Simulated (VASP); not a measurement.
# Mg2GaB2 (P4/mmm) in VASP: single point with r2SCAN

Aim: the single point of Mg2GaB2 with r2SCAN.

Program: VASP 6.6.1. These are calculated values, not measurements. Logs are shortened: lines on timing, memory, paths and dates and some standing lists are left out, and cuts for length are marked.

## (1) The cell of the first run

The structure is tetragonal, space group P4/mmm (No. 123). The conventional cell has a = 3.734 Å, b = 3.734 Å, c = 5.065 Å, α = 90.00°, β = 90.00°, γ = 90.00°. Within 3.0 Å of Mg (site symmetry mmm) lie 4 B at 2.28 Å and 4 Mg at 2.64 Å. Within 3.0 Å of B (site symmetry 4mm) lie 4 Mg at 2.28 Å and 2 B at 2.43 to 2.63 Å and 4 Ga at 2.91 Å. Within 3.8 Å of Ga (site symmetry 4/mmm) lie 8 B at 2.91 Å and 8 Mg at 3.15 Å and 4 Ga at 3.73 Å.

## (2) Single point, r2SCAN

Contents of POSCAR:

```
Mg2GaB2
1.0
    3.7341300000      0.0000000000      0.0000000000
    0.0000000000      3.7341300000      0.0000000000
    0.0000000000      0.0000000000      5.0652380000
Mg B Ga
2 2 1
Direct
    0.0000000000      0.5000000000      0.5000000000
    0.5000000000      0.0000000000      0.5000000000
    0.5000000000      0.5000000000      0.2400000000
    0.5000000000      0.5000000000      0.7600000000
    0.0000000000      0.0000000000      0.0000000000
```

Contents of INCAR.step1:

```
SYSTEM = Mg2GaB2
PREC = Accurate ; ENCUT = 660
ISMEAR = -1 ; SIGMA = 0.0145
LREAL = .FALSE. ; LASPH = .TRUE.
NELM = 120 ; NBANDS = 20
GGA = PE ; ALGO = Normal
EDIFF = 1E-5 ; LWAVE = .TRUE.
LCHARG = .FALSE. ; GGA_COMPAT = .FALSE.
```

Contents of INCAR.step2:

```
SYSTEM = Mg2GaB2
PREC = Accurate ; ENCUT = 660
EDIFF = 1E-6 ; ISMEAR = -1
SIGMA = 0.0145 ; LREAL = .FALSE.
LASPH = .TRUE. ; NELM = 120
ALGO = Normal ; ISIF = 2
LWAVE = .FALSE. ; LCHARG = .FALSE.
METAGGA = R2SCAN ; LMIXTAU = .TRUE.
NBANDS = 20 ; ISTART = 1
GGA_COMPAT = .FALSE.
```

Contents of KPOINTS:

```
regular mesh
0
G
  7 7 5
  0 0 0
```

Potentials or basis: VASP PAW PBE potentials, release 64 (Mg, B, Ga_d).

The run is started by

```bash
$ cat potpaw_PBE.64/Mg/POTCAR potpaw_PBE.64/B/POTCAR potpaw_PBE.64/Ga_d/POTCAR > POTCAR
$ cp INCAR.step1 INCAR
$ mpirun -np 1 vasp_std > vasp.out
$ cp INCAR.step2 INCAR
$ mpirun -np 1 vasp_std > vasp.out
```

OUTCAR:

```text
SYSTEM = Mg2GaB2
   PREC = Accurate
   ENCUT = 660
   EDIFF = 1E-6
   ISMEAR = -1
   LREAL = .FALSE.
   LASPH = .TRUE.
   NELM = 120
   ISIF = 2
   METAGGA = R2SCAN
   ISTART = 1

 ion  position               nearest neighbor table
   1  0.000  0.500  0.500-   3 2.28   4 2.28   3 2.28   4 2.28   2 2.64   2 2.64   2 2.64   2 2.64
                             5 3.15   5 3.15   5 3.15   5 3.15
   2  0.500  0.000  0.500-   3 2.28   4 2.28   3 2.28   4 2.28   1 2.64   1 2.64   1 2.64   1 2.64
                             5 3.15   5 3.15   5 3.15   5 3.15
   3  0.500  0.500  0.240-   1 2.28   2 2.28   2 2.28   1 2.28
   4  0.500  0.500  0.760-   1 2.28   2 2.28   2 2.28   1 2.28
   5  0.000  0.000  0.000-   1 3.15   2 3.15   1 3.15   2 3.15   1 3.15   1 3.15   2 3.15   2 3.15

  LATTYP: Found a simple tetragonal cell.
 ALAT       =     3.7341300000
 C/A-ratio  =     1.3564707174

  Lattice vectors:

 A1 = (   3.7341300000,   0.0000000000,   0.0000000000)
 A2 = (   0.0000000000,   3.7341300000,   0.0000000000)
 A3 = (   0.0000000000,   0.0000000000,   5.0652380000)

Analysis of symmetry for initial positions (statically):
=====================================================================
 Subroutine PRICEL returns:
 Original cell was already a primitive cell.

 Routine SETGRP: Setting up the symmetry group for a
 simple tetragonal supercell.

 Subroutine GETGRP returns: Found 16 space group operations
 (whereof 16 operations were pure point group operations)
 out of a pool of 16 trial point group operations.

The static configuration has the point symmetry D_4h.

Analysis of symmetry for dynamics (positions and initial velocities):
=====================================================================
 Subroutine PRICEL returns:
 Original cell was already a primitive cell.

 Routine SETGRP: Setting up the symmetry group for a
 simple tetragonal supercell.

 Subroutine GETGRP returns: Found 16 space group operations
 (whereof 16 operations were pure point group operations)
 out of a pool of 16 trial point group operations.

The dynamic configuration has the point symmetry D_4h.

 Subroutine INISYM returns: Found 16 space group operations
 (whereof 16 operations are pure point group operations),
 and found     1 'primitive' translations

----------------------------------------------------------------------------------------

                                     Primitive cell

  volume of cell :      70.6283

  direct lattice vectors                    reciprocal lattice vectors
     3.734130000  0.000000000  0.000000000     0.267799996  0.000000000  0.000000000
     0.000000000  3.734130000  0.000000000     0.000000000  0.267799996  0.000000000
     0.000000000  0.000000000  5.065238000     0.000000000  0.000000000  0.197424089
[... 97 lines left out ...]
   ISYM   =      2    0-nonsym 1-usesym 2-fastsym
   POTIM  = 0.5000    time-step for ionic-motion
   TEBEG  =    0.0;   TEEND  =   0.0 temperature during run
   PSTRESS=    0.0 pullay stress
   NELECT =      23.0000    total number of electrons
   NUPDOWN=      -1.0000    fix difference up-down
   EMIN   =  10.00;   EMAX   =-10.00  energy-range for DOS
   EFERMI =   0.00;   METHOD = LEGACY
   ISMEAR =    -1;   SIGMA  =   0.01  broadening in eV -4-tet -1-fermi 0-gaus
   EFERMI_NEDOS =   21; number of points for ismear=-14 and -15
   IALGO  =     38    algorithm
   IMIX   =      4    mixing-type and parameters
     AMIX     =   0.40;   BMIX     =  1.00
     AMIX_MAG =   1.60;   BMIX_MAG =  1.00
  volume/ion in A,a.u.               =      14.13        95.32
  Fermi-wavevector in a.u.,A,eV,Ry     =   1.126310  2.128417 17.259994  1.268574
  Thomas-Fermi vector in A             =   2.262991
   LORBIT       =      0    0 simple, 1 ext, 2 COOP (PROOUT), +10 PAW based schemes
   METAGGA = R2SCAN    functional components
   LHFCALC =     F    Hartree Fock is set to
   AEXX    =    0.0000 exact exchange contribution
   IVDW    =     0    specifies the selected vdW correction
   LEPSILON=     F    determine dielectric tensor
   LRPA    =     F    only Hartree local field effects (RPA)
 non-spin polarized calculation
  energy-cutoff  :      660.00
  volume of cell :       70.63
 maximum number of plane-waves:      2741
 NGX is ok and might be reduce to    32

 number of electron      22.9999996 magnetization

 Free energy of the ion-electron system (eV)
  ---------------------------------------------------
  ext. energy  EPLUGINS =         0.00000000
  ---------------------------------------------------
  free energy    TOTEN  =       -29.08055171 eV

  energy without entropy =      -29.07869669  energy(sigma->0) =      -29.07962420

 E-fermi :   4.4278     XC(G=0): -11.0415

 val. band max:        4.4137601756   @ k =   0.0000   0.0000   0.4000
 cond. band min:       4.4336324372   @ k =   0.4286   0.0000   0.4000
 fundamental gap:      0.0198722616
 Fermi energy:         4.4277516320

 k-point     1 :       0.0000    0.0000    0.0000
  band No.  band energies     occupation
      1     -10.9111      2.00000
      2     -10.8979      2.00000
      3     -10.8809      2.00000
      4     -10.8809      2.00000
      5     -10.8746      2.00000
      6      -6.8101      2.00000
[... 541 lines left out ...]
     19      10.3758      0.00000
     20      11.2610      0.00000

 [... further k-points ...]

------------------------ aborting loop because EDIFF is reached ----------------------------------------

  FORCE on cell =-STRESS in cart. coord.  units (eV):
  Direction    XX          YY          ZZ          XY          YZ          ZX
  --------------------------------------------------------------------------------------
  -------------------------------------------------------------------------------------
  Total        6.0242616      6.0242616     -5.0010332      0.0000000     -0.0000000      0.0000000
  in kB      136.6581945    136.6581945   -113.4466291      0.0000000     -0.0000000      0.0000000
  external PRESSURE =      53.2899200 kB  Pullay stress =       0.0000000 kB

 VOLUME and BASIS-vectors are now :
 -----------------------------------------------------------------------------
  energy-cutoff  :      660.00
  volume of cell :       70.63
      direct lattice vectors                 reciprocal lattice vectors
     3.734130000  0.000000000  0.000000000     0.267799996  0.000000000  0.000000000
     0.000000000  3.734130000  0.000000000     0.000000000  0.267799996  0.000000000
     0.000000000  0.000000000  5.065238000     0.000000000  0.000000000  0.197424089

 POSITION                                       TOTAL-FORCE (eV/Angst)
 -----------------------------------------------------------------------------------
      0.00000      1.86706      2.53262         0.000000      0.000000      0.000000
      1.86706      0.00000      2.53262         0.000000      0.000000      0.000000
      1.86706      1.86706      1.21566         0.000000      0.000000     -2.292842
      1.86706      1.86706      3.84958        -0.000000     -0.000000      2.292842
      0.00000      0.00000      0.00000         0.000000      0.000000      0.000000
 -----------------------------------------------------------------------------------
    total drift:                                0.000000     -0.000000      0.000000

  FREE ENERGIE OF THE ION-ELECTRON SYSTEM (eV)
  ---------------------------------------------------
  free  energy   TOTEN  =       -29.0805517126 eV

  energy  without entropy=      -29.0786966890  energy(sigma->0) =      -29.07962420
```

OSZICAR.step1:

```text
N       E                     dE             d eps       ncg     rms          rms(c)
DAV:   1     0.121271385511E+03    0.12127E+03   -0.11756E+04  1260   0.157E+03
DAV:   2    -0.245758838782E+01   -0.12373E+03   -0.11859E+03  1272   0.361E+02
DAV:   3    -0.152347234369E+02   -0.12777E+02   -0.12506E+02  1480   0.811E+01
DAV:   4    -0.156242777711E+02   -0.38955E+00   -0.38789E+00  1456   0.129E+01
DAV:   5    -0.156301082322E+02   -0.58305E-02   -0.58287E-02  1336   0.171E+00    0.484E+00
DAV:   6    -0.142038684330E+02    0.14262E+01   -0.33081E+00  1592   0.129E+01    0.145E+00
DAV:   7    -0.141851511947E+02    0.18717E-01   -0.43976E-01  1328   0.354E+00    0.826E-01
DAV:   8    -0.141758922559E+02    0.92589E-02   -0.19293E-02  1540   0.117E+00    0.272E-01
DAV:   9    -0.141745742985E+02    0.13180E-02   -0.35262E-03  1472   0.430E-01    0.557E-02
DAV:  10    -0.141745340477E+02    0.40251E-04   -0.37839E-04  1428   0.130E-01    0.244E-02
DAV:  11    -0.141745331441E+02    0.90357E-06   -0.25222E-05  1204   0.383E-02
   1 F= -.14174533E+02 E0= -.14173710E+02  d E =-.164621E-02
```

It took 3.2 min on 1 thread of Intel Xeon 8481C, shared host; peak memory 0.25 GiB.

Results:

| Property | Result |
| --- | --- |
| Free energy | -29.0806 eV |
| Pressure | 5.3 GPa |
| Largest force | 2.293 eV/Å |
| Band gap on the k mesh | zero (an odd number of electrons rules out a gap without spin polarisation) |

Forces in eV/Å, atoms in the order of the input:
```
Mg   0.000  0.000  0.000
Mg   0.000  0.000  0.000
B    0.000  0.000 -2.293
B    0.000  0.000  2.293
Ga   0.000  0.000  0.000
```

Stress tensor (GPa, compression positive):
```
 13.67   0.00   0.00
  0.00  13.67   0.00
  0.00   0.00 -11.34
```

Caveat: the stress differs along the axes, from -11 to 14 GPa; the PAW data sets were made with another functional, which shifts forces and pressure a little.
